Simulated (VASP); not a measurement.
A run of VASP 6.6.1 is set up as follows.

File INCAR:

```
SYSTEM = W2Se3S
  PREC = Accurate
  ENCUT = 400
  EDIFF = 1E-6
  ISMEAR = 0
  SIGMA = 0.04
  LREAL = .False.
  LASPH = .True.
  NELM = 120
  ALGO = Normal
  ISIF = 2
  LWAVE = .False.
  LCHARG = .False.
  LDIPOL = .True.
  IDIPOL = 3
  DIPOL = 0.5 0.5 0.502
  GGA = PS
  IVDW = 12
  NBANDS = 35
  GGA_COMPAT = .False.
  NELMDL = -8
```

The input KPOINTS:

```
Automatic mesh
0
Gamma
  12 12 1
  0 0 0
```

POSCAR

```
W2Se3S
1.0
    3.2108324011      0.0000000000      0.0000000000
   -1.6054162005      2.7806624266      0.0000000000
    0.0000000000      0.0000000000     24.7600000000
Se W S
3 2 1
Direct
    0.6666666667      0.3333333333      0.3064102722
    0.6666666667      0.3333333333      0.4429161228
    0.0000000000      0.0000000000      0.5631913847
    0.3333333333      0.6666666667      0.3747479759
    0.3333333333      0.6666666667      0.6317468328
    0.0000000000      0.0000000000      0.6935076055
```

Potentials or basis: VASP PAW PBE potentials, release 64 (Se, W_sv, S).

Command:

```console
$ cat potpaw_PBE.64/Se/POTCAR potpaw_PBE.64/W_sv/POTCAR potpaw_PBE.64/S/POTCAR > POTCAR
$ mpirun -np 1 vasp_std > vasp.out
```

(1) Estimate the band gap on the k mesh.

(2) Predict the largest force.

(3) Predict the dispersion energy per atom.

## Answers

(1) 1.32 eV (least direct gap 1.74 eV).

(2) 0.067 eV/Å.

(3) -0.365 eV.

Caveat: the PAW data sets were made with another functional, which shifts forces and pressure a little; spin-orbit coupling is left out, which moves the levels of the heavy elements.

Time and hardware: the PBEsol+D3(BJ) single point behind this (6 atoms in its input) took 3.2 min on one MPI rank of Intel Xeon 8481C. The host was shared, so the time is rough.
